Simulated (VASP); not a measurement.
**HfC: single point with r2SCAN**

HfC:

```
Hf C
1.0
     0.00000    2.52211    2.52211
     2.52211    0.00000    2.52211
     2.52211    2.52211    0.00000
Hf C
1 1
Cartesian
  0.0000 0.0000 0.0000
  1.2611 1.2611 1.2611
```

* Program: VASP 6.6.1
* Task: single point
* Functional: r2SCAN
* Potentials or basis: VASP PAW PBE potentials, release 64 (Hf_pv, C)
* Cutoff: 520 eV
* k mesh: 12 × 12 × 12
* Occupations: gaussian, width 0.05 eV
* Spin: no spin polarisation

```json
{"Pressure": "-2.3 GPa", "Band gap on the k mesh": "0.60 eV"}
```

Levels at points of the mesh, in eV from the valence-band top:
```
           k point  band 5  band 6  band 7  band 8  band 9  band 10
(0.00, 0.00, 0.00)   -2.30   -2.30   -2.30    3.78    3.99     3.99
(0.50, 0.00, 0.00)   -2.98   -1.67   -1.67    4.34    4.77     4.77
(0.50, 0.50, 0.00)   -4.12   -0.06   -0.06    0.78    4.91     5.73
```

Run time: 51 s on 1 thread of Intel(R) Xeon(R) 6975P-C (Granite Rapids) (shared host), peak memory 0.18 GiB.

Caveat: the PAW data sets were made with another functional, which shifts forces and pressure a little; spin-orbit coupling is left out, which moves the levels of the heavy elements. A k mesh can miss the band edges.
